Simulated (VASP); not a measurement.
Input of a VASP 6.6.1 run:

The input POSCAR:

```
BN
1.0
    2.5005826042      0.0000000000      0.0000000000
   -1.2502913021      2.1655680595      0.0000000000
    0.0000000000      0.0000000000      6.5236361402
B N
2 2
Direct
    0.3333333333      0.6666666667      0.2500000000
    0.6666666667      0.3333333333      0.7500000000
    0.3333333333      0.6666666667      0.7500000000
    0.6666666667      0.3333333333      0.2500000000
```

File INCAR.step1:

```
SYSTEM = BN
PREC = Accurate ; ENCUT = 500
EDIFF = 1E-8 ; ISMEAR = 0
SIGMA = 0.01 ; LREAL = .False.
LASPH = .True. ; NELM = 60
ALGO = Normal ; LWAVE = .True.
LCHARG = .False.
```

Contents of INCAR.step2:

```
SYSTEM = BN
PREC = Accurate ; ENCUT = 500
EDIFF = 1E-8 ; ISMEAR = 0
SIGMA = 0.01 ; LREAL = .False.
LASPH = .True. ; NELM = 1
ALGO = Exact ; LWAVE = .True.
LCHARG = .False. ; NBANDS = 38
LOPTICS = .True. ; ISTART = 1
```

File INCAR.step3:

```
SYSTEM = BN
PREC = Accurate ; ENCUT = 500
EDIFF = 1E-8 ; ISMEAR = 0
SIGMA = 0.01 ; LREAL = .False.
LASPH = .True. ; ALGO = EVGW0
LWAVE = .False. ; LCHARG = .False.
NELMGW = 1 ; NBANDS = 38
ENCUTGW = 60 ; NOMEGA = 48
PRECFOCK = Fast ; ISTART = 1
NBANDSGW = 16
```

The input KPOINTS:

```
Automatic mesh
0
Gamma
  6 6 2
  0 0 0
```

Potentials or basis: VASP PAW LDA potentials, release 64 (B_GW, N_GW).

Command:

```console
$ cat potpaw_LDA.64/B_GW/POTCAR potpaw_LDA.64/N_GW/POTCAR > POTCAR
$ cp INCAR.step1 INCAR
$ mpirun -np 1 vasp_std > vasp.out
$ cp INCAR.step2 INCAR
$ mpirun -np 1 vasp_std > vasp.out
$ cp INCAR.step3 INCAR
$ mpirun -np 1 vasp_std > vasp.out
```

Task: Predict the quasiparticle gap.

Result: 5.62 eV.

Task: What does it give for the least direct quasiparticle gap?

Result: 6.07 eV.

Task: Estimate the band gap on the k mesh, mean-field level.

Result: 4.07 eV, indirect (least direct gap 4.46 eV).

Caveat: the k points lie up to 0.48 Å⁻¹ apart; bands, screening cutoff and mesh are small and nothing is extrapolated, so the quasiparticle values aren't converged. A k mesh can miss the band edges.

The VASP run behind this (4 atoms in its input) took 39 s of wall time on one MPI rank of Intel Xeon 6975P-C (Granite Rapids). The host was shared with other jobs.
